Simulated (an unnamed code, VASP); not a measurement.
## One calculation of InSbH2, two programs

The input INCAR:

```
SYSTEM = InSbH2
PREC     = Accurate       ! precision mode
ENCUT    = 400            ! plane-wave cutoff, eV
EDIFF    = 1E-6           ! SCF threshold, eV
ISMEAR   = 0              ! smearing method
SIGMA    = 0.05           ! smearing width, eV
LREAL    = .FALSE.        ! projectors in reciprocal space
LASPH    = .TRUE.         ! aspherical terms in the spheres
NELM     = 120            ! most SCF steps
ALGO     = Normal         ! electronic algorithm
ISIF     = 2              ! what is computed and relaxed
LWAVE    = .FALSE.        ! write WAVECAR
LCHARG   = .TRUE.         ! write CHGCAR
LDIPOL   = .TRUE.       
IDIPOL   = 3            
DIPOL    = 0.5 0.5 0.299
GGA      = PE             ! functional
IVDW     = 12             ! dispersion correction
LELF     = .TRUE.         ! ELF
LVHAR    = .TRUE.       
LVACPOTAV= .TRUE.       
NBANDS   = 18             ! bands
GGA_COMPAT= .FALSE.      
NELMDL   = -8
```

KPOINTS

```
regular mesh
0
G
  6 6 1
  0 0 0
```

POSCAR

```
InSbH2
1.0
    4.6453219063      0.0000000000      0.0000000000
   -2.3226609532      4.0229667796      0.0000000000
    0.0000000000      0.0000000000     18.7745581424
In Sb H
1 1 2
Direct
    0.3333333333      0.6666666667      0.2543100139
    0.6666666667      0.3333333333      0.2130542817
    0.0932147891      0.5466075972      0.3635003333
   -0.0932147891      0.4533924028      0.3635003333
```

Input for the unnamed code:

```yaml
crystal:
  lattice:
    - [4.6453219063, 0.0, 0.0]
    - [-2.3226609532, 4.0229667796, 0.0]
    - [0.0, 0.0, 18.7745581424]
  atoms:
    - { symbol: In, position: [0.3333333333, 0.6666666667, 0.2543100139] }
    - { symbol: Sb, position: [0.6666666667, 0.3333333333, 0.2130542817] }
    - { symbol: H, position: [0.0932147891, 0.5466075972, 0.3635003333] }
    - { symbol: H, position: [-0.0932147891, 0.4533924028, 0.3635003333] }
basis:
  ecutwfc: 420
kpoints:
  mp_grid: { grid: [6, 6, 1] }
hamiltonian:
  xc: pbe
  pseudopotentials: { kind: paw, paw: { folder: soft_1 } }
  dispersion: d3bj
scf:
  occupations: { method: gaussian, width: 0.05 }
output:
  forces: true
  eigenvalues: true
efield:
  axis: 3
  dipole_correction: true
  ramp_width: 0.04
```

Alike in both runs: task single point; functional PBE; dispersion D3(BJ); k mesh 6 × 6 × 1; occupations gaussian, width 0.05 eV; no spin polarisation.

|  | VASP | unnamed code |
| --- | --- | --- |
| version | VASP 6.6.1 | unnamed code |
| potentials or method | VASP PAW PBE potentials, release 64 (In_d, Sb, H), cutoff 400 eV | scalar-relativistic, plane waves, PAW |
| valence electrons in the cell | 20 | 30 |

|  | VASP | unnamed code | unnamed code less VASP |
| --- | --- | --- | --- |
| gap on the k mesh at the Fermi level (eV) | 0.60 | 0.62 | +0.018 |
| least direct gap on the mesh (eV) | 0.60 | 0.62 | +0.018 |
| rms of the force components (eV/Å) | 0.354 | 0.352 | -0.0021 |

Atom by atom the forces differ by 0.003 eV/Å (rms over components). VASP's potentials hold 20 valence electrons a cell and the unnamed code's 30, so a difference there can come from the potentials and not from the codes. The unnamed code's warnings: structure snapped to symmetry.

Spin-orbit coupling is off throughout.

Time and hardware:

|  | unnamed code | VASP |
| --- | --- | --- |
| wall time | 6.9 s | not given |
| run on | 1 thread | 1 core |
| processor | Intel Xeon Platinum 8488C (Sapphire Rapids) | Intel Xeon 8259CL |
| launch command | `dft run input.yaml --threads 1 --pin off --max-ram 3072MiB --backend cpu --events-out ev --progress --plain --runs-dir out` | `mpirun -np 1 vasp_std > vasp.out` |

Each run was timed once on a shared host, so it is rough. A run may also have computed things that aren't shown. The unnamed code was a development build.
